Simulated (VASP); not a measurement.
Write the native input for VASP 6.6.1 that does the following.

```
Task                   : single point
Functional             : PBE
Potentials or basis    : VASP PAW PBE potentials, release 64 (Ba_sv, Pb_d, S)
Cutoff                 : 520 eV
k mesh                 : 2 × 2 × 2
Occupations            : fermi-dirac, width 0.01 eV
Spin                   : no spin polarisation
Dipole correction      : no
Further INCAR settings : LREAL = Auto; ALGO = Normal; EDIFF = 1e-06; NBANDS = 301
```

The structure of BaPb26S27 (a cell with a defect) lies in POSCAR:

```
BaPb26S27
1.0
    0.0000000000      8.8972500000      8.8972500000
    8.8972500000      0.0000000000      8.8972500000
    8.8972500000      8.8972500000      0.0000000000
Ba Pb S
1 26 27
Direct
    0.0000000000      0.0000000000      0.0000000000
    0.0000000000      0.0000000000      0.3346592375
    0.0000000000      0.0000000000      0.6653407625
    0.0000000000      0.3346592375      0.0000000000
    0.0001383606      0.3332872131      0.3332872131
    0.0000000000      0.3346592375      0.6653407625
    0.0000000000      0.6653407625      0.0000000000
    0.0000000000      0.6653407625      0.3346592375
   -0.0001383606      0.6667127869      0.6667127869
    0.3346592375      0.0000000000      0.0000000000
    0.3332872131      0.0001383606      0.3332872131
    0.3346592375      0.0000000000      0.6653407625
    0.3332872131      0.3332872131      0.0001383606
    0.3332872131      0.3332872131      0.3332872131
    0.3343647907      0.3343647907      0.6656352093
    0.3346592375      0.6653407625      0.0000000000
    0.3343647907      0.6656352093      0.3343647907
    0.3343647907      0.6656352093      0.6656352093
    0.6653407625      0.0000000000      0.0000000000
    0.6653407625      0.0000000000      0.3346592375
    0.6667127869     -0.0001383606      0.6667127869
    0.6653407625      0.3346592375      0.0000000000
    0.6656352093      0.3343647907      0.3343647907
    0.6656352093      0.3343647907      0.6656352093
    0.6667127869      0.6667127869     -0.0001383606
    0.6656352093      0.6656352093      0.3343647907
    0.6667127869      0.6667127869      0.6667127869
    0.1668263241      0.1668263241      0.1668263241
    0.1668263241      0.1668263241      0.4995210276
    0.1710467538      0.1710467538      0.8289532462
    0.1668263241      0.4995210276      0.1668263241
    0.1659753458      0.5000000000      0.5000000000
    0.1659753458      0.5000000000      0.8340246542
    0.1710467538      0.8289532462      0.1710467538
    0.1659753458      0.8340246542      0.5000000000
    0.1710467538      0.8289532462      0.8289532462
    0.4995210276      0.1668263241      0.1668263241
    0.5000000000      0.1659753458      0.5000000000
    0.5000000000      0.1659753458      0.8340246542
    0.5000000000      0.5000000000      0.1659753458
    0.5000000000      0.5000000000      0.5000000000
    0.5000000000      0.5000000000      0.8340246542
    0.5000000000      0.8340246542      0.1659753458
    0.5000000000      0.8340246542      0.5000000000
    0.5004789724      0.8331736759      0.8331736759
    0.8289532462      0.1710467538      0.1710467538
    0.8340246542      0.1659753458      0.5000000000
    0.8289532462      0.1710467538      0.8289532462
    0.8340246542      0.5000000000      0.1659753458
    0.8340246542      0.5000000000      0.5000000000
    0.8331736759      0.5004789724      0.8331736759
    0.8289532462      0.8289532462      0.1710467538
    0.8331736759      0.8331736759      0.5004789724
    0.8331736759      0.8331736759      0.8331736759
```

The input as run:

INCAR

```
SYSTEM = BaPb26S27
PREC     = Accurate       ! precision mode
ENCUT    = 520            ! plane-wave cutoff, eV
EDIFF    = 1E-6           ! SCF threshold, eV
ISMEAR   = -1             ! smearing method
SIGMA    = 0.01           ! smearing width, eV
LREAL    = Auto         
LASPH    = .TRUE.         ! aspherical terms in the spheres
NELM     = 80             ! most SCF steps
ALGO     = Normal         ! electronic algorithm
ISIF     = 2              ! what is computed and relaxed
LWAVE    = .FALSE.        ! write WAVECAR
LCHARG   = .FALSE.        ! write CHGCAR
GGA      = PE             ! functional
NBANDS   = 301            ! bands
LUSENCCL = .FALSE.
```

KPOINTS

```
regular mesh
0
G
  2 2 2
  0 0 0
```

Potentials or basis: VASP PAW PBE potentials, release 64 (Ba_sv, Pb_d, S).

The run is started by

```sh
$ cat potpaw_PBE.64/Ba_sv/POTCAR potpaw_PBE.64/Pb_d/POTCAR potpaw_PBE.64/S/POTCAR > POTCAR
$ mpirun -np 1 vasp_std > vasp.out
```

Results of the run:

| Property | Result |
| --- | --- |
| Pressure | 2.7 GPa |
| Largest force | 0.089 eV/Å |
| Band gap on the k mesh | 0.52 eV |

Caveat: spin-orbit coupling is left out, which moves the levels of the heavy elements.

Run time: 2.2 min on 1 × NVIDIA H100 80GB with 1 thread of AMD EPYC 7R13 Processor (Zen 3), with other jobs on the host, peak memory 2.5 GiB.
